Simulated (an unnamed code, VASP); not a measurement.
# Ta2N in VASP and in the unnamed code

File INCAR:

```
  PREC = Accurate
  ENCUT = 600
  EDIFF = 1E-6
  ISMEAR = -5
  SIGMA = 0.05
  LREAL = F
  LASPH = T
  NELM = 200
  ALGO = Normal
  ISIF = 2
  LWAVE = F
  LCHARG = T
  MAGMOM = 0 0 0 0 0 0 0 0 0
  LORBIT = 11
  LSORBIT = T
  GGA_COMPAT = F
  LORBMOM = T
  LMAXMIX = 4
  GGA = B5
  ALDAX = 1.0
  AGGAX = 1.0
  AGGAC = 1.0
  ALDAC = 0.0
  IVDW = 12
  VDW_S6 = 1.0
  VDW_S8 = 2.6996
  VDW_A1 = 0.4298
  VDW_A2 = 4.2359
  LVHAR = T
  NBANDS = 40
```

File KPOINTS:

```
Automatic mesh
0
Gamma
  10 10 6
```

POSCAR

```
Ta2N
1.0
    3.1128615100      0.0000000000      0.0000000000
   -1.5564307550      2.6958171461      0.0000000000
    0.0000000000      0.0000000000      4.8698410000
Ta N
2 1
Direct
    0.3333333333      0.6666666667      0.2547110000
    0.6666666667      0.3333333333      0.7452890000
    0.0000000000      0.0000000000      0.0000000000
```

Contents of input.yaml:

```yaml
crystal:
  lattice: { a: 3.11286151, b: 3.11286151, c: 4.869841, alpha: 90.0, beta: 90.0, gamma: 120.0 }
  space_group: 164
  reduce_to_primitive: true
  atoms:
    - { symbol: Ta, wyckoff: "2d", position: [0.3333333333, 0.6666666667, 0.254711] }
    - { symbol: "N", wyckoff: "1a", position: [0.0, 0.0, 0.0] }
hamiltonian:
  xc: blyp
  pseudopotentials: { kind: paw_fr }
  dispersion: d3bj
magnetization:
  noncollinear: true
  spin_orbit: true
kpoints:
  mp_grid: { grid: [10, 10, 6] }
scf:
  occupations: { method: tetrahedron }
output:
  forces: true
  stress: true
  bader: true
  populations: intrinsic
```

Alike in both runs: functional BLYP; dispersion D3(BJ); k mesh 10 × 10 × 6; occupations tetrahedron; non-collinear spin, spin-orbit coupling.

|  | VASP | unnamed code |
| --- | --- | --- |
| version | VASP 6.6.1 | unnamed code |
| potentials or method | VASP PAW PBE potentials, release 64 (Ta_pv, N) | unnamed-code PAW |
| plane-wave cutoff (eV) | 600 | 420 |
| valence electrons in the cell | 27 | 31 |
| task | single point | atomic charges |

|  | VASP | unnamed code | unnamed code less VASP |
| --- | --- | --- | --- |
| pressure (GPa) | -5.4 | -7.7 | -2.23 |
| traceless stress, the component that is largest in VASP (GPa) | 0.18 | 0.39 | +0.204 |
| rms of the force components (eV/Å) | 0.220 | 0.192 | -0.0282 |

VASP's potentials were made for PBE, not for BLYP. Atom by atom the forces differ by 0.028 eV/Å (rms over components). VASP's potentials hold 27 valence electrons a cell and the unnamed code's 31, so a difference there can come from the potentials and not from the codes.

Run times:

- unnamed code: 28 s of wall time on 2 threads of an Arm Neoverse V1, started by `dft run input.yaml --threads 2 --pin off --max-ram 5120MiB --backend cpu --events-out ev --progress --plain --runs-dir out`.

Each time is that of a single run on a shared host, so it is rough. A time includes anything else that the run computed. The unnamed code was a development build. These times show the scale of the cost.
